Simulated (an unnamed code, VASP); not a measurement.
# MgSe: VASP beside the unnamed code

```
CELL_PARAMETERS angstrom
3.69122 0.00000 0.00000
0.00000 3.69122 0.00000
0.00000 0.00000 5.36247
ATOMIC_POSITIONS crystal
Mg 0.00000 0.00000 0.50000
Se 0.50000 0.50000 0.50000
```

Alike in both runs: functional PBE; k mesh 4 × 4 × 3; occupations gaussian, width 0.15 eV; no spin polarisation.

The unnamed code relaxed the structure, and its values are those at the end. VASP's run is a single point on that final structure, the one shown.

|  | VASP | unnamed code |
| --- | --- | --- |
| version | VASP 6.6.1 | unnamed code |
| potentials or method | VASP PAW PBE potentials, release 64 (Mg, Se), cutoff 600 eV | scalar-relativistic, plane waves, PAW |
| valence electrons in the cell | 8 | 26 |

The unnamed code gave:

| Item | Value |
| --- | --- |
| gap on the k mesh at the Fermi level (eV) | 1.43 |
| least direct gap on the mesh (eV) | 1.43 |
| pressure (GPa) | 0.2 |

What did VASP give for the same quantities?

gap on the k mesh at the Fermi level (eV): 1.41; least direct gap on the mesh (eV): 1.41; pressure (GPa): 0.2.

VASP's potentials hold 8 valence electrons a cell and the unnamed code's 26, so a difference there can come from the potentials and not from the codes.

The k mesh is coarse, so the values compare programs but aren't converged.

Time and hardware:

|  | VASP | unnamed code |
| --- | --- | --- |
| wall time | not given | 2.9 s |
| run on | 1 core | 1 thread |
| processor | Intel Xeon Platinum 8559C (Emerald Rapids) | AMD EPYC 9R45 (Zen 5) |
| launch command | `mpirun -np 1 vasp_std > vasp.out` | `dft run input.yaml --threads 1 --pin off --max-ram 2560MiB --backend cpu --events-out ev --progress --plain --runs-dir out` |

Each time is that of a single run on a host shared with other jobs, which can slow it. The unnamed code's time covers its whole relaxation, of 6 steps. The unnamed code was a development build. These times show the scale of the cost.
